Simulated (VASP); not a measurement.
# Li (Fd-3m) in VASP: single point with r2SCAN

Aim: the single point of Li with r2SCAN.

Everything below comes from runs of VASP 6.6.1. Logs are shortened: lines on timing, memory, paths and dates and some standing lists are left out, and cuts for length are marked.

### 1 The cell of the first run

It takes space group Fd-3m (No. 227, cubic). The conventional cell has a = 6.026 Å, b = 6.026 Å, c = 6.026 Å, α = 90.00°, β = 90.00°, γ = 90.00°. Within 3.4 Å of Li (site symmetry -43m) lie 4 Li at 2.61 Å.

This isn't the form of Li at room conditions, which is bcc.

### 2 Single point, r2SCAN

Contents of POSCAR:

```
Li
1.0
    0.0000000000      3.0129126519      3.0129126519
    3.0129126519      0.0000000000      3.0129126519
    3.0129126519      3.0129126519      0.0000000000
Li
2
Direct
    1.0000000000      1.0000000000      1.0000000000
    0.2500000000      0.2500000000      0.2500000000
```

Contents of INCAR.step1:

```
PREC = Accurate ; ENCUT = 830
ISMEAR = 0 ; SIGMA = 0.1
LREAL = F ; LASPH = T
NELM = 120 ; NBANDS = 10
GGA = PE ; ALGO = Normal
EDIFF = 1E-5 ; LWAVE = T
LCHARG = F ; GGA_COMPAT = F
```

Contents of INCAR.step2:

```
PREC = Accurate ; ENCUT = 830
EDIFF = 1E-6 ; ISMEAR = 0
SIGMA = 0.1 ; LREAL = F
LASPH = T ; NELM = 120
ALGO = Normal ; ISIF = 2
LWAVE = F ; LCHARG = F
METAGGA = R2SCAN ; LMIXTAU = T
NBANDS = 10 ; ISTART = 1
GGA_COMPAT = F
```

Contents of KPOINTS:

```
Automatic mesh
0
Gamma
  5 5 5
```

Potentials or basis: VASP PAW PBE potentials, release 64 (Li_sv).

Run with:

```console
$ cat potpaw_PBE.64/Li_sv/POTCAR > POTCAR
$ cp INCAR.step1 INCAR
$ mpirun -np 1 vasp_std > vasp.out
$ cp INCAR.step2 INCAR
$ mpirun -np 1 vasp_std > vasp.out
```

OUTCAR:

```text
PREC = Accurate
   ENCUT = 830
   EDIFF = 1E-6
   ISMEAR = 0
   LREAL = F
   LASPH = T
   NELM = 120
   ISIF = 2
   METAGGA = R2SCAN
   ISTART = 1

 ion  position               nearest neighbor table
   1  0.000  0.000  0.000-
   2  0.250  0.250  0.250-

  LATTYP: Found a face centered cubic cell.
 ALAT       =     6.0258253038

  Lattice vectors:

 A1 = (   0.0000000000,   3.0129126519,   3.0129126519)
 A2 = (   3.0129126519,   0.0000000000,   3.0129126519)
 A3 = (   3.0129126519,   3.0129126519,   0.0000000000)

Analysis of symmetry for initial positions (statically):
=====================================================================
 Subroutine PRICEL returns:
 Original cell was already a primitive cell.

 Routine SETGRP: Setting up the symmetry group for a
 face centered cubic supercell.

 Subroutine GETGRP returns: Found 48 space group operations
 (whereof 24 operations were pure point group operations)
 out of a pool of 48 trial point group operations.

The static configuration has the point symmetry T_d .
 The point group associated with its full space group is O_h .

Analysis of symmetry for dynamics (positions and initial velocities):
=====================================================================
 Subroutine PRICEL returns:
 Original cell was already a primitive cell.

 Routine SETGRP: Setting up the symmetry group for a
 face centered cubic supercell.

 Subroutine GETGRP returns: Found 48 space group operations
 (whereof 24 operations were pure point group operations)
 out of a pool of 48 trial point group operations.

The dynamic configuration has the point symmetry T_d .
 The point group associated with its full space group is O_h .

 Subroutine INISYM returns: Found 48 space group operations
 (whereof 24 operations are pure point group operations),
 and found     1 'primitive' translations

----------------------------------------------------------------------------------------

                                     Primitive cell

  volume of cell :      54.7003

  direct lattice vectors                    reciprocal lattice vectors
     0.000000000  3.012912652  3.012912652    -0.165952372  0.165952372  0.165952372
     3.012912652  0.000000000  3.012912652     0.165952372 -0.165952372  0.165952372
     3.012912652  3.012912652  0.000000000     0.165952372  0.165952372 -0.165952372

  length of vectors
     4.260901935  4.260901935  4.260901935     0.287437939  0.287437939  0.287437939

  position of ions in fractional coordinates (direct lattice)
     0.000000000  0.000000000  0.000000000
     0.250000000  0.250000000  0.250000000

  ion indices of the primitive-cell ions
   primitive index   ion index
                 1           1
                 2           2

----------------------------------------------------------------------------------------

 KPOINTS: Automatic mesh

Automatic generation of k-mesh.
 Grid dimensions read from file:
 generate k-points for:    5    5    5

 Generating k-lattice:

  Cartesian coordinates                     Fractional coordinates (reciprocal lattice)
    -0.033190474  0.033190474  0.033190474     0.200000000  0.000000000  0.000000000
     0.033190474 -0.033190474  0.033190474     0.000000000  0.200000000  0.000000000
     0.033190474  0.033190474 -0.033190474     0.000000000  0.000000000  0.200000000

  Length of vectors
     0.057487588  0.057487588  0.057487588

  Shift w.r.t. Gamma in fractional coordinates (k-lattice)
     0.000000000  0.000000000  0.000000000

 Subroutine IBZKPT returns following result:
 ===========================================

 Found     10 irreducible k-points:

 Following reciprocal coordinates:
            Coordinates               Weight
  0.000000  0.000000  0.000000      1.000000
  0.200000  0.000000  0.000000      8.000000
  0.400000  0.000000  0.000000      8.000000
  0.200000  0.200000  0.000000      6.000000
  0.400000  0.200000  0.000000     24.000000
 -0.400000  0.200000  0.000000     24.000000
 -0.200000  0.200000  0.000000     12.000000
  0.400000  0.400000  0.000000      6.000000
 -0.400000  0.400000  0.000000     12.000000
 -0.400000  0.400000  0.200000     24.000000
   k-points           NKPTS =     10   k-points in BZ     NKDIM =     10   number of bands    NBANDS=     10
   number of dos      NEDOS =    301   number of ions     NIONS =      2
   total plane-waves  NPLWV =  64000
   dimension x,y,z NGX =    40 NGY =   40 NGZ =   40
   dimension x,y,z NGXF=    80 NGYF=   80 NGZF=   80
   ions per type =               2
   NGX,Y,Z   is equivalent  to a cutoff of  15.61, 15.61, 15.61 a.u.
   NGXF,Y,Z  is equivalent  to a cutoff of  31.21, 31.21, 31.21 a.u.
 SYSTEM =  unknown system
   PREC   = accura    normal or accurate (medium, high low for compatibility)
   ISTART =      1    job   : 0-new  1-cont  2-samecut
   ICHARG =      0    charge: 1-file 2-atom 10-const
   ISPIN  =      1    spin polarized calculation?
   LNONCOLLINEAR =      F non collinear calculations
   LSORBIT =      F    spin-orbit coupling
   LASPH  =      T    aspherical Exc in radial PAW
   ENCUT  =  830.0 eV  61.00 Ry    7.81 a.u.  10.01 10.01 10.01*2*pi/ulx,y,z
   NELM   =    120;   NELMIN=  2; NELMDL=  0     # of ELM steps
   EDIFF  = 0.1E-05   stopping-criterion for ELM
   LREAL  =      F    real-space projection
   EDIFFG = 0.1E-04   stopping-criterion for IOM
   NSW    =      0    number of steps for IOM
   IBRION =     -1    ionic relax: 0-MD 1-quasi-New 2-CG
   NFREE  =      0    steps in history (QN), initial steepest desc. (CG)
   ISIF   =      2    stress and relaxation
   ISYM   =      2    0-nonsym 1-usesym 2-fastsym
   POTIM  = 0.5000    time-step for ionic-motion
   TEBEG  =    0.0;   TEEND  =   0.0 temperature during run
   PSTRESS=    0.0 pullay stress
   NELECT =       6.0000    total number of electrons
   NUPDOWN=      -1.0000    fix difference up-down
   EMIN   =  10.00;   EMAX   =-10.00  energy-range for DOS
   EFERMI =   0.00;   METHOD = LEGACY
   ISMEAR =     0;   SIGMA  =   0.10  broadening in eV -4-tet -1-fermi 0-gaus
   EFERMI_NEDOS =   21; number of points for ismear=-14 and -15
   IALGO  =     38    algorithm
   IMIX   =      4    mixing-type and parameters
     AMIX     =   0.40;   BMIX     =  1.00
     AMIX_MAG =   1.60;   BMIX_MAG =  1.00
  volume/ion in A,a.u.               =      27.35       184.57
  Fermi-wavevector in a.u.,A,eV,Ry     =   0.783662  1.480906  8.355690  0.614126
  Thomas-Fermi vector in A             =   1.887636
   LORBIT       =      0    0 simple, 1 ext, 2 COOP (PROOUT), +10 PAW based schemes
   METAGGA = R2SCAN    functional components
   LHFCALC =     F    Hartree Fock is set to
   AEXX    =    0.0000 exact exchange contribution
   IVDW    =     0    specifies the selected vdW correction
   LEPSILON=     F    determine dielectric tensor
   LRPA    =     F    only Hartree local field effects (RPA)
 non-spin polarized calculation
 Gauss-broadening in eV      SIGMA  =   0.10
  energy-cutoff  :      830.00
  volume of cell :       54.70
 maximum number of plane-waves:      2992
   NGX = 21   NGY = 21   NGZ = 21

 number of electron       6.0000003 magnetization

 Free energy of the ion-electron system (eV)
  ---------------------------------------------------
  ext. energy  EPLUGINS =         0.00000000
  ---------------------------------------------------
  free energy    TOTEN  =        -3.69193475 eV

  energy without entropy =       -3.67976224  energy(sigma->0) =       -3.68584849

 E-fermi :   0.1821     XC(G=0):  -6.7100

 val. band max:       -0.6429222077   @ k =  -0.4000   0.4000   0.2000
 cond. band min:       0.1863950433   @ k =  -0.4000   0.2000   0.0000
 fundamental gap:      0.8293172510
 Fermi energy:         0.1821324289

 k-point     1 :       0.0000    0.0000    0.0000
  band No.  band energies     occupation
      1     -49.3990      2.00000
      2     -49.3370      2.00000
      3      -3.4976      2.00000
      4       6.0493      0.00000
      5       6.0494      0.00000
      6       6.0494      0.00000
      7       7.1315      0.00000
      8       7.1315      0.00000
      9       7.1315      0.00000
     10      11.9331      0.00000

 k-point     2 :       0.2000    0.0000    0.0000
  band No.  band energies     occupation
      1     -49.3946      2.00000
      2     -49.3413      2.00000
      3      -3.0672      2.00000
      4       3.3441      0.00000
      5       5.2132      0.00000
      6       5.2132      0.00000
      7       8.0824      0.00000
      8       8.0824      0.00000
      9       9.0139      0.00000
     10      10.2698      0.00000

 k-point     3 :       0.4000    0.0000    0.0000
  band No.  band energies     occupation
      1     -49.3854      2.00000
      2     -49.3503      2.00000
      3      -1.8190      2.00000
      4       0.5306      0.00000
      5       4.6848      0.00000
      6       4.6849      0.00000
      7       7.5285      0.00000
      8       7.5285      0.00000
      9       9.3514      0.00000
     10      10.0197      0.00000

 k-point     4 :       0.2000    0.2000    0.0000
  band No.  band energies     occupation
      1     -49.3930      2.00000
      2     -49.3429      2.00000
      3      -2.9193      2.00000
      4       3.9843      0.00000
      5       3.9843      0.00000
      6       5.0394      0.00000
      7       6.6888      0.00000
      8       7.4870      0.00000
      9       9.9507      0.00000
     10       9.9507      0.00000
[... 40 lines left out ...]
 k-point     8 :       0.4000    0.4000    0.0000
  band No.  band energies     occupation
      1     -49.3774      2.00000
      2     -49.3582      2.00000
      3      -1.1620      2.00000
      4       1.7703      0.00000
      5       2.6720      0.00000
      6       2.6720      0.00000
      7       5.9688      0.00000
      8       6.0624      0.00000
      9      13.1313      0.00000
     10      13.1313      0.00000

 k-point     9 :      -0.4000    0.4000    0.0000
  band No.  band energies     occupation
      1     -49.3707      2.00000
      2     -49.3648      2.00000
      3       0.2999      0.09596
      4       0.4468      0.00018
      5       1.1974      0.00000
      6       2.8202      0.00000
      7       6.0821      0.00000
      8       7.8813      0.00000
      9      12.4374      0.00000
     10      13.3772      0.00000

 k-point    10 :      -0.4000    0.4000    0.2000
  band No.  band energies     occupation
      1     -49.3755      2.00000
      2     -49.3601      2.00000
      3      -0.6429      2.00000
      4       1.4699      0.00000
      5       1.5663      0.00000
      6       2.2645      0.00000
      7       7.5844      0.00000
      8       8.2131      0.00000
      9      10.3310      0.00000
     10      12.3402      0.00000

------------------------ aborting loop because EDIFF is reached ----------------------------------------

  FORCE on cell =-STRESS in cart. coord.  units (eV):
  Direction    XX          YY          ZZ          XY          YZ          ZX
  --------------------------------------------------------------------------------------
  -------------------------------------------------------------------------------------
  Total       -0.0650874     -0.0650874     -0.0650874      0.0000000      0.0000000     -0.0000000
  in kB       -1.9064174     -1.9064174     -1.9064174      0.0000000      0.0000000     -0.0000000
  external PRESSURE =      -1.9064174 kB  Pullay stress =       0.0000000 kB

 VOLUME and BASIS-vectors are now :
 -----------------------------------------------------------------------------
  energy-cutoff  :      830.00
  volume of cell :       54.70
      direct lattice vectors                 reciprocal lattice vectors
     0.000000000  3.012912652  3.012912652    -0.165952372  0.165952372  0.165952372
     3.012912652  0.000000000  3.012912652     0.165952372 -0.165952372  0.165952372
     3.012912652  3.012912652  0.000000000     0.165952372  0.165952372 -0.165952372

 POSITION                                       TOTAL-FORCE (eV/Angst)
 -----------------------------------------------------------------------------------
      0.00000      0.00000      0.00000         0.000000      0.000000      0.000000
      1.50646      1.50646      1.50646        -0.000000     -0.000000     -0.000000
 -----------------------------------------------------------------------------------
    total drift:                               -0.000000     -0.000000      0.000000

  FREE ENERGIE OF THE ION-ELECTRON SYSTEM (eV)
  ---------------------------------------------------
  free  energy   TOTEN  =        -3.6919347482 eV

  energy  without entropy=       -3.6797622417  energy(sigma->0) =       -3.68584849
```

It took 2 min on 1 thread of Intel Xeon 8481C, shared host; peak memory 0.24 GiB.

What came out:

| Quantity | Value |
| --- | --- |
| Free energy | -3.6919 eV |
| Pressure | -0.2 GPa |
| Band gap on the k mesh | zero (bands 3 and 4 overlap by 0.11 eV) |

Caveat: the k points lie up to 0.36 Å⁻¹ apart; the PAW data sets were made with another functional, which shifts forces and pressure a little.

The gap in the log of VASP goes by the Fermi energy; the results here count the filled bands.